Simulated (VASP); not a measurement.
# SnSe2 in VASP: a series of runs, part 2 of 2

VASP 6.6.1.

### 4 Single point, HSE06 (strain +3.0%)

The input, POSCAR:

```
SnSe2
1.0
    3.9502491198      0.0000000000      0.0000000000
   -1.9751245599      3.4210160890      0.0000000000
    0.0000000000      0.0000000000     30.0650267632
Sn Se
1 2
Direct
    0.0000000000      0.0000000000      0.2993511388
    0.3333333333      0.6666666667      0.3504234630
    0.6666666667      0.3333333333      0.2482788146
```

The input, INCAR.step1:

```
PREC = Accurate
ENCUT = 400
EDIFF = 1E-5
ISMEAR = 0
SIGMA = 0.01
LREAL = False
LASPH = True
NELM = 120
ALGO = Normal
ISIF = 2
LWAVE = True
LCHARG = False
LDIPOL = True
IDIPOL = 3
DIPOL = 0.5 0.5 0.299
GGA = PE
NBANDS = 20
GGA_COMPAT = False
NELMDL = -8
```

The input, INCAR.step2:

```
PREC = Accurate
ENCUT = 400
EDIFF = 1E-6
ISMEAR = 0
SIGMA = 0.01
LREAL = False
LASPH = True
NELM = 120
ALGO = Normal
ISIF = 2
LWAVE = False
LCHARG = False
LDIPOL = True
IDIPOL = 3
DIPOL = 0.5 0.5 0.299
GGA = PE
LHFCALC = True
HFSCREEN = 0.2079
PRECFOCK = Normal
ISTART = 1
NBANDS = 20
GGA_COMPAT = False
```

The input, KPOINTS:

```
regular mesh
0
Gamma
  6 6 1
```

Potentials or basis: VASP PAW PBE potentials, release 64 (Sn_d, Se).

Command:

```sh
$ cat potpaw_PBE.64/Sn_d/POTCAR potpaw_PBE.64/Se/POTCAR > POTCAR
$ cp INCAR.step1 INCAR
$ mpirun -np 1 vasp_std > vasp.out
$ cp INCAR.step2 INCAR
$ mpirun -np 1 vasp_std > vasp.out
```

OUTCAR:

```text
PREC = Accurate
   ENCUT = 400
   EDIFF = 1E-6
   ISMEAR = 0
   LREAL = False
   LASPH = True
   NELM = 120
   ISIF = 2
   GGA = PE
   LHFCALC = True
   HFSCREEN = 0.2079
   PRECFOCK = Normal
   ISTART = 1

 ion  position               nearest neighbor table
   1  0.000  0.000  0.299-   2 2.75   3 2.75   2 2.75   3 2.75   3 2.75   2 2.75
   2  0.333  0.667  0.350-   1 2.75   1 2.75   1 2.75
   3  0.667  0.333  0.248-   1 2.75   1 2.75   1 2.75

  LATTYP: Found a hexagonal cell.
 ALAT       =     3.9502491198
 C/A-ratio  =     7.6109191728

  Lattice vectors:

 A1 = (   3.9502491198,   0.0000000000,   0.0000000000)
 A2 = (  -1.9751245599,   3.4210160890,   0.0000000000)
 A3 = (   0.0000000000,   0.0000000000,  30.0650267632)

Analysis of symmetry for initial positions (statically):
=====================================================================
 Subroutine PRICEL returns:
 Original cell was already a primitive cell.

 Routine SETGRP: Setting up the symmetry group for a
 hexagonal supercell.

 Subroutine GETGRP returns: Found 12 space group operations
 (whereof  6 operations were pure point group operations)
 out of a pool of 24 trial point group operations.

The static configuration has the point symmetry C_3v.
 The point group associated with its full space group is D_3d.

Analysis of symmetry for dynamics (positions and initial velocities):
=====================================================================
 Subroutine PRICEL returns:
 Original cell was already a primitive cell.

 Routine SETGRP: Setting up the symmetry group for a
 hexagonal supercell.

 Subroutine GETGRP returns: Found 12 space group operations
 (whereof  6 operations were pure point group operations)
 out of a pool of 24 trial point group operations.

The dynamic configuration has the point symmetry C_3v.
 The point group associated with its full space group is D_3d.

 Subroutine INISYM returns: Found 12 space group operations
 (whereof  6 operations are pure point group operations),
 and found     1 'primitive' translations

----------------------------------------------------------------------------------------

                                     Primitive cell

  volume of cell :     406.2947

  direct lattice vectors                    reciprocal lattice vectors
     3.950249120  0.000000000  0.000000000     0.253148591  0.146155407  0.000000000
    -1.975124560  3.421016089  0.000000000     0.000000000  0.292310815  0.000000000
     0.000000000  0.000000000 30.065026763     0.000000000  0.000000000  0.033261238

  length of vectors
     3.950249120  3.950249120 30.065026763     0.292310815  0.292310815  0.033261238

  position of ions in fractional coordinates (direct lattice)
     0.000000000  0.000000000  0.299351139
     0.333333333  0.666666667  0.350423463
     0.666666667  0.333333333  0.248278815

  ion indices of the primitive-cell ions
   primitive index   ion index
                 1           1
                 2           2
                 3           3

----------------------------------------------------------------------------------------

 KPOINTS: regular mesh

Automatic generation of k-mesh.
 Grid dimensions read from file:
 generate k-points for:    6    6    1

[... 29 lines left out ...]
   total plane-waves  NPLWV = 153664
   dimension x,y,z NGX =    28 NGY =   28 NGZ =  196
   dimension x,y,z NGXF=    56 NGYF=   56 NGZF=  392
   ions per type =               1   2
   NGX,Y,Z   is equivalent  to a cutoff of  11.78, 11.78, 10.84 a.u.
   NGXF,Y,Z  is equivalent  to a cutoff of  23.57, 23.57, 21.68 a.u.
 SYSTEM =  unknown system
   PREC   = accura    normal or accurate (medium, high low for compatibility)
   ISTART =      1    job   : 0-new  1-cont  2-samecut
   ICHARG =      0    charge: 1-file 2-atom 10-const
   ISPIN  =      1    spin polarized calculation?
   LNONCOLLINEAR =      F non collinear calculations
   LSORBIT =      F    spin-orbit coupling
   LASPH  =      T    aspherical Exc in radial PAW
   ENCUT  =  400.0 eV  29.40 Ry    5.42 a.u.   6.44  6.44 49.03*2*pi/ulx,y,z
   NELM   =    120;   NELMIN=  2; NELMDL=  0     # of ELM steps
   EDIFF  = 0.1E-05   stopping-criterion for ELM
   LREAL  =      F    real-space projection
   EDIFFG = 0.1E-04   stopping-criterion for IOM
   NSW    =      0    number of steps for IOM
   IBRION =     -1    ionic relax: 0-MD 1-quasi-New 2-CG
   NFREE  =      0    steps in history (QN), initial steepest desc. (CG)
   ISIF   =      2    stress and relaxation
   ISYM   =      3    0-nonsym 1-usesym 2-fastsym
   POTIM  = 0.5000    time-step for ionic-motion
   TEBEG  =    0.0;   TEEND  =   0.0 temperature during run
   PSTRESS=    0.0 pullay stress
   NELECT =      26.0000    total number of electrons
   NUPDOWN=      -1.0000    fix difference up-down
   EMIN   =  10.00;   EMAX   =-10.00  energy-range for DOS
   EFERMI =   0.00;   METHOD = LEGACY
   ISMEAR =     0;   SIGMA  =   0.01  broadening in eV -4-tet -1-fermi 0-gaus
   EFERMI_NEDOS =   21; number of points for ismear=-14 and -15
   IALGO  =     38    algorithm
   IMIX   =      1    mixing-type and parameters
     AMIX     =   0.40;   BMIX     =  1.00
     AMIX_MAG =   1.60;   BMIX_MAG =  1.00
  volume/ion in A,a.u.               =     135.43       913.94
  Fermi-wavevector in a.u.,A,eV,Ry     =   0.654815  1.237422  5.833950  0.428783
  Thomas-Fermi vector in A             =   1.725494
   LORBIT       =      0    0 simple, 1 ext, 2 COOP (PROOUT), +10 PAW based schemes
   GGA     = PE    functional components
   LHFCALC =     T    Hartree Fock is set to
   PRECFOCK=normal    Normal, Fast or Accurate (Low or Medium for compatibility)
   ENCUT4O =  -1.0   cutoff for four orbital integrals eV
   NKREDX  =     1    reduce k-point grid by
   NKREDY  =     1    reduce k-point grid by
   NKREDZ  =     1    reduce k-point grid by
   AEXX    =    0.2500 exact exchange contribution
   HFSCREEN=    0.2079 screening length (either q_TF or 0.3 A-1)
   HFSCREENC=   0.2079 screening length for correlation (either q_TF or 0.3 A-1)
   ENCUTFOCK=  -1.0 apply spherical cutoff to Coloumb kernel
   IVDW    =     0    specifies the selected vdW correction
   LEPSILON=     F    determine dielectric tensor
   LRPA    =     F    only Hartree local field effects (RPA)
 non-spin polarized calculation
 Gauss-broadening in eV      SIGMA  =   0.01
  energy-cutoff  :      400.00
  volume of cell :      406.29
 maximum number of plane-waves:      7443
 NGX is ok and might be reduce to    28
  NGX = 20; NGY = 20; NGZ =160

 number of electron      25.9999988 magnetization

 dipolmoment           0.000000      0.000000     -0.000000 electrons x Angstroem

 Free energy of the ion-electron system (eV)
  ---------------------------------------------------
  ext. energy  EPLUGINS =         0.00000000
  ---------------------------------------------------
  free energy    TOTEN  =       -14.49096918 eV

  energy without entropy =      -14.49096918  energy(sigma->0) =      -14.49096918

 E-fermi :  -4.8154     XC(G=0):  -1.8111

 val. band max:       -4.8823932410   @ k =   0.1667  -0.0000   0.0000
 cond. band min:      -3.2891831111   @ k =   0.5000   0.0000   0.0000
 fundamental gap:      1.5932101299
 Fermi energy:        -4.8153511896

 k-point     1 :       0.0000    0.0000    0.0000
  band No.  band energies     occupation
      1     -27.9479      2.00000
      2     -27.9479      2.00000
      3     -27.9122      2.00000
      4     -27.8968      2.00000
      5     -27.8968      2.00000
      6     -19.2772      2.00000
[... 150 lines left out ...]
     19       4.5971      0.00000
     20       4.5971      0.00000

------------------------ aborting loop because EDIFF is reached ----------------------------------------

 vacuum level on the upper side and lower side of the slab       (xc-potential included)         0.000         0.001

  FORCE on cell =-STRESS in cart. coord.  units (eV):
  Direction    XX          YY          ZZ          XY          YZ          ZX
  --------------------------------------------------------------------------------------
  -------------------------------------------------------------------------------------
  Total       -2.2833221     -2.2833221     -0.5961845      0.0000000      0.0000000     -0.0000000
  in kB       -9.0040224     -9.0040224     -2.3509860      0.0000000      0.0000000     -0.0000000
  external PRESSURE =      -6.7863436 kB  Pullay stress =       0.0000000 kB

 VOLUME and BASIS-vectors are now :
 -----------------------------------------------------------------------------
  energy-cutoff  :      400.00
  volume of cell :      406.29
      direct lattice vectors                 reciprocal lattice vectors
     3.950249120  0.000000000  0.000000000     0.253148591  0.146155407  0.000000000
    -1.975124560  3.421016089  0.000000000     0.000000000  0.292310815  0.000000000
     0.000000000  0.000000000 30.065026763     0.000000000  0.000000000  0.033261238

 POSITION                                       TOTAL-FORCE (eV/Angst)
 -----------------------------------------------------------------------------------
      0.00000      0.00000      9.00000         0.000000      0.000000     -0.000000
     -0.00000      2.28068     10.53549         0.000000     -0.000000     -0.176014
      1.97512      1.14034      7.46451        -0.000000      0.000000      0.176014
 -----------------------------------------------------------------------------------
    total drift:                                0.000001      0.000001      0.000105

  FREE ENERGIE OF THE ION-ELECTRON SYSTEM (eV)
  ---------------------------------------------------
  free  energy   TOTEN  =       -14.4909691761 eV

  energy  without entropy=      -14.4909691761  energy(sigma->0) =      -14.49096918

 vacuum level on the upper side and lower side of the slab         1.939         1.939
```

Wall time 18 min (1 thread of Intel Xeon Platinum 8375C at 2.90GHz (Ice Lake), shared host); peak memory 0.54 GiB.

Results:

- Free energy: -14.4910 eV
- Largest force: 0.176 eV/Å
- Band gap on the k mesh: 1.59 eV (least direct gap 1.84 eV)

Forces in eV/Å, atoms in the order of the input:
```
Sn   0.000  0.000  0.000
Se   0.000  0.000 -0.176
Se   0.000  0.000  0.176
```

Levels at points of the mesh, in eV from the valence-band top:
```csv
k point,band 10,band 11,band 12,band 13,band 14,band 15,band 16,band 17
"(0.00, 0.00, 0.00)",-0.60,-0.60,-0.15,-0.15,2.06,3.69,5.41,5.41
"(0.50, 0.00, 0.00)",-2.41,-2.09,-0.48,-0.25,1.59,5.02,6.85,6.86
```

Caveat: the cell differs from its parent crystal (strain +3.0%); the PAW data sets were made with another functional, which shifts forces and pressure a little; spin-orbit coupling is left out, which moves the levels of the heavy elements.

### 5 Single point, HSE06 (strain +4.0%)

The input, POSCAR:

```
SnSe2
1.0
    3.9886010530      0.0000000000      0.0000000000
   -1.9943005265      3.4542298374      0.0000000000
    0.0000000000      0.0000000000     30.0650267632
Sn Se
1 2
Direct
    0.0000000000      0.0000000000      0.2993511388
    0.3333333333      0.6666666667      0.3499932602
    0.6666666667      0.3333333333      0.2487090174
```

The input, INCAR.step1:

```
SYSTEM = SnSe2
PREC = Accurate
ENCUT = 400
EDIFF = 1E-5
ISMEAR = 0
SIGMA = 0.01
LREAL = .FALSE.
LASPH = .TRUE.
NELM = 120
ALGO = Normal
ISIF = 2
LWAVE = .TRUE.
LCHARG = .FALSE.
LDIPOL = .TRUE.
IDIPOL = 3
DIPOL = 0.5 0.5 0.299
GGA = PE
NBANDS = 20
GGA_COMPAT = .FALSE.
NELMDL = -8
```

The input, INCAR.step2:

```
SYSTEM = SnSe2
PREC = Accurate
ENCUT = 400
EDIFF = 1E-6
ISMEAR = 0
SIGMA = 0.01
LREAL = .FALSE.
LASPH = .TRUE.
NELM = 120
ALGO = Normal
ISIF = 2
LWAVE = .FALSE.
LCHARG = .FALSE.
LDIPOL = .TRUE.
IDIPOL = 3
DIPOL = 0.5 0.5 0.299
GGA = PE
LHFCALC = .TRUE.
HFSCREEN = 0.2079
PRECFOCK = Normal
ISTART = 1
NBANDS = 20
GGA_COMPAT = .FALSE.
```

The input, KPOINTS:

```
regular mesh
0
G
  6 6 1
  0 0 0
```

Command:

```sh
$ cat potpaw_PBE.64/Sn_d/POTCAR potpaw_PBE.64/Se/POTCAR > POTCAR
$ cp INCAR.step1 INCAR
$ mpirun -np 1 vasp_std > vasp.out
$ cp INCAR.step2 INCAR
$ mpirun -np 1 vasp_std > vasp.out
```

Run time: 11 min. Hardware: 1 thread of AMD EPYC 9R45 (Zen 5), shared host; peak memory 0.51 GiB.

It converged, with:

```yaml
Free_energy: -14.4468 eV
Largest_force: 0.176 eV/Å
Band_gap_on_the_k_mesh: 1.62 eV (least direct gap 1.83 eV)
```

Forces on the atoms (eV/Å):
```
Sn   0.000  0.000  0.000
Se   0.000  0.000 -0.176
Se   0.000  0.000  0.176
```

Levels at points of the mesh, in eV from the valence-band top:
| k point | band 9 | band 10 | band 11 | band 12 | band 13 | band 14 | band 15 | band 16 | band 17 | band 18 |
| --- | --- | --- | --- | --- | --- | --- | --- | --- | --- | --- |
| (0.00, 0.00, 0.00) | -0.62 | -0.62 | -0.61 | -0.17 | -0.17 | 1.96 | 3.62 | 5.37 | 5.37 | 6.64 |
| (0.50, 0.00, 0.00) | -4.22 | -2.39 | -1.98 | -0.40 | -0.21 | 1.62 | 5.02 | 6.96 | 6.97 | 6.97 |

Caveat: the cell differs from its parent crystal (strain +4.0%); the PAW data sets were made with another functional, which shifts forces and pressure a little; spin-orbit coupling is left out, which moves the levels of the heavy elements.

### 6 The runs side by side

| cell | gap on the mesh (eV) | largest force (eV/Å) |
| --- | --- | --- |
| a = 3.797, b = 3.797, c = 30.065 Å, angles 90.0, 90.0, 120.0°, 3 atoms, strain -1.0% | 1.47 | 0.18 |
| a = 3.682, b = 3.682, c = 30.065 Å, angles 90.0, 90.0, 120.0°, 3 atoms, strain -4.0% | 1.35 | 0.16 |
| a = 3.950, b = 3.950, c = 30.065 Å, angles 90.0, 90.0, 120.0°, 3 atoms, strain +3.0% | 1.59 | 0.18 |
| a = 3.989, b = 3.989, c = 30.065 Å, angles 90.0, 90.0, 120.0°, 3 atoms, strain +4.0% | 1.62 | 0.18 |

Alike in all rows: task single point; level HSE06; potentials or basis VASP PAW PBE potentials, release 64 (Sn_d, Se); no spin polarisation; k mesh 6 × 6 × 1; cutoff (eV) 400; smearing gaussian 0.01 eV.

Caveats: the PAW data sets were made with another functional, which shifts forces and pressure a little; spin-orbit coupling is left out, which moves the levels of the heavy elements.

Absolute energies hang on the potentials; compare differences alone.
